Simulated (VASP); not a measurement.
Set up this calculation in VASP 6.6.1, as the native input.

```
Task                   : single point
Functional             : PBE
Potentials or basis    : VASP PAW PBE potentials, release 64 (Al, H)
Cutoff                 : 500 eV
k mesh                 : 6 × 6 × 6
Occupations            : gaussian, width 0.1 eV
Spin                   : no spin polarisation
Dipole correction      : no
Further INCAR settings : ALGO = Normal; EDIFF = 1e-06; NBANDS = 13
```

The structure of AlH5 lies in POSCAR:

```
AlH5
1.0
    4.2748618200      0.0000000000      0.0000000000
   -2.1374309100      3.7021389300      0.0000000000
    0.0000000000      0.0000000000      3.5638478800
Al H
1 5
Direct
    0.0000000000      0.0000000000      0.0000000000
    0.5000000000      0.0000000000      0.5000000000
    0.5000000000      0.5000000000      0.5000000000
    0.0000000000      0.5000000000      0.5000000000
    0.3333333300      0.6666666700      0.0000000000
    0.6666666700      0.3333333300      0.0000000000
```

The cell was generated, and may not be a known phase.

The input as run:

INCAR

```
PREC = Accurate ; ENCUT = 500
EDIFF = 1E-6 ; ISMEAR = 0
SIGMA = 0.1 ; LREAL = False
LASPH = True ; NELM = 120
ALGO = Normal ; ISIF = 2
LWAVE = False ; LCHARG = False
GGA = PE ; NBANDS = 13
GGA_COMPAT = False
```

KPOINTS

```
regular mesh
0
Gamma
  6 6 6
```

Potentials or basis: VASP PAW PBE potentials, release 64 (Al, H).

Launch:

```sh
$ cat potpaw_PBE.64/Al/POTCAR potpaw_PBE.64/H/POTCAR > POTCAR
$ mpirun -np 1 vasp_std > vasp.out
```

It gave:

```yaml
Pressure: -18.8 GPa
Band_gap_on_the_k_mesh: zero (bands 4 and 5 overlap by 4.03 eV)
```

Caveat: the cell stands under tension.

Wall time 18 s on 1 thread of Intel(R) Xeon(R) Processor (Emerald Rapids), with other jobs on the host, peak memory 0.17 GiB.
